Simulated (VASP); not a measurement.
A run of VASP 6.6.1:

File INCAR:

```
SYSTEM = K
PREC = Accurate ; ENCUT = 520
EDIFF = 1E-7 ; ISMEAR = 0
SIGMA = 0.1 ; LREAL = .False.
LASPH = .True. ; NELM = 80
ALGO = Normal ; ISIF = 2
LWAVE = .False. ; LCHARG = .False.
GGA = PE ; NBANDS = 36
```

Contents of KPOINTS:

```
Automatic mesh
0
Gamma
  3 3 3
  0 0 0
```

POSCAR

```
K
1.0
    8.0854615643      4.6681434107      2.1153627818
   -8.0854615643      4.6681434107      2.1153627818
    0.0000000000     -9.3362868213      2.1153627818
K
6
Direct
    0.5845000000      0.3510000000      0.2465000000
    0.2465000000      0.5845000000      0.3510000000
    0.3510000000      0.2465000000      0.5845000000
    0.4155000000      0.6490000000      0.7535000000
    0.7535000000      0.4155000000      0.6490000000
    0.6490000000      0.7535000000      0.4155000000
```

Potentials or basis: VASP PAW PBE potentials, release 64 (K_sv).

Launch:

```bash
$ cat potpaw_PBE.64/K_sv/POTCAR > POTCAR
$ mpirun -np 1 vasp_std > vasp.out
```

Hardware: 1 thread of Intel(R) Xeon(R) 6975P-C (Granite Rapids) (shared host).

Task: Estimate the wall time of this run.

Result: Run time: 110 s on 1 thread of Intel(R) Xeon(R) 6975P-C (Granite Rapids), on a shared host, peak memory 0.75 GiB. Counts: scf iterations 16, k points 6.
